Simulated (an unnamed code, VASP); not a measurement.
# BN in VASP and in the unnamed code

```
CELL_PARAMETERS angstrom
2.52268 0.00000 0.00000
-1.26134 2.18471 0.00000
0.00000 0.00000 4.17434
ATOMIC_POSITIONS crystal
B 0.33333 0.66667 0.99038
B 0.66667 0.33333 0.49038
N 0.33333 0.66667 0.38362
N 0.66667 0.33333 0.88362
```

Change from the starting cell: polar distortion scaled by 0.85.

Alike in both runs: task single point; functional LDA; k mesh 12 × 12 × 6; no spin polarisation.

|  | VASP | unnamed code |
| --- | --- | --- |
| version | VASP 6.6.1 | unnamed code |
| potentials or method | VASP PAW LDA potentials, release 64 (B, N) | scalar-relativistic, plane waves, PAW |
| plane-wave cutoff (eV) | 600 | 420 |
| occupations | gaussian, width 0.01 eV | fixed |
| valence electrons in the cell | 16 | 16 |

```csv
,VASP,unnamed code,unnamed code less VASP
gap on the k mesh at the Fermi level (eV),5.27,5.30,+0.023
least direct gap on the mesh (eV),7.52,7.53,+0.001
pressure (GPa),3.5,2.6,-0.96
"traceless stress, the component that is largest in VASP (GPa)",-0.10,0.22,+0.326
rms of the force components (eV/Å),0.926,0.916,-0.0095
```

The unnamed code warns that its potentials were made for another functional, while VASP's fit it. LDA's correlation is that of Perdew and Zunger in VASP and of Perdew and Wang (1992) in the unnamed code. Atom by atom the forces differ by 0.010 eV/Å (rms over components).

How long it took:

|  | VASP | unnamed code |
| --- | --- | --- |
| wall time | not given | 6.8 s |
| run on | 1 core | 4 threads |
| processor | Intel Xeon 8259CL | AMD EPYC (Zen 3) |
| launch command | `mpirun -np 1 vasp_std > vasp.out` | `dft run input.yaml --threads 4 --pin off --max-ram 10240MiB --backend cpu --events-out ev --progress --plain --runs-dir out` |

Each time is that of a single run on a host shared with other jobs, which can slow it. A run may also have computed things that aren't shown. The unnamed code was a development build. These times show the scale of the cost.
